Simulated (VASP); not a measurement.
The system is NiMoIrPdW.

```xyz
5
Lattice="2.7608 0.0000 0.0000 -1.3804 2.3909 0.0000 0.0000 0.0000 11.3405" Properties=species:S:1:pos:R:3 pbc="T T T"
Ni    0.0000    0.0000    8.0423
Mo    1.3804    0.7970    3.3369
Pd    1.3804    0.7970   10.1952
Ir    0.0000    0.0000    1.2025
W     1.3804    0.7970    6.0015
```

* Program: VASP 6.6.1
* Task: relaxation of cell and atoms
* Functional: BLYP
* Potentials or basis: VASP PAW PBE potentials, release 64 (Ni, Mo_sv, Pd, Ir, W_sv)
* Cutoff: 600 eV
* k mesh: 8 × 8 × 2
* Occupations: fermi-dirac, width 0.05 eV
* Spin: collinear spin, ferromagnetic start
* Starting moments: [1.0, 1.0, 0.0, 0.6, 0.0] μB

At the start: pressure 12.1 GPa; volume 14.97 Å³/atom.

Problem. How do energy, volume and symmetry change on relaxing?

Solution. Over 13 steps the energy falls by 29.8 meV/atom and the volume is 15.76 Å³/atom (+5.3 %); space group P3m1 (No. 156, to 0.1 Å) before and after; moment 0.00 μB per cell.

The path:
```csv
step,energy change (eV),largest force (eV/Å),pressure (GPa),volume (Å³)
1,0.0000,0.5873,12.10,74.86
2,0.4135,0.8980,-17.53,87.79
3,-0.1452,0.1318,-0.24,78.95
4,-0.1455,0.1257,-0.30,78.86
5,-0.1123,0.2683,5.51,76.84
6,-0.1455,0.1200,0.04,78.76
7,-0.1477,0.0770,0.00,78.80
8,-0.1480,0.1027,-0.01,78.83
9,-0.1487,0.0367,-0.06,78.83
10,-0.1489,0.0362,-0.10,78.83
11,-0.1489,0.0105,0.19,78.71
12,-0.1489,0.0203,0.09,78.78
13,-0.1490,0.0039,0.00,78.82
```

Final structure:
```xyz
5
Lattice="2.8136 0.0000 0.0000 -1.4068 2.4367 0.0000 0.0000 0.0000 11.4959" Properties=species:S:1:pos:R:3 pbc="T T T"
Ni   -1.4068    2.4367    8.1409
Mo    1.4068    0.8122    3.4039
Pd    1.4068    0.8122   10.3154
Ir   -1.4068    2.4367    1.2216
W     1.4068    0.8122    6.0911
```

Caveat: the moments typed at the start vanished in this run; the PAW data sets were made with another functional, which shifts forces and pressure a little.

Time and hardware: the BLYP cell relaxation behind this (5 atoms in its input) needed 2 h (wall time) on one MPI rank of virtual AMD Turin. Launch command: `mpirun -np 1 vasp_std > vasp.out`. The host was shared with other jobs, which can slow a run.
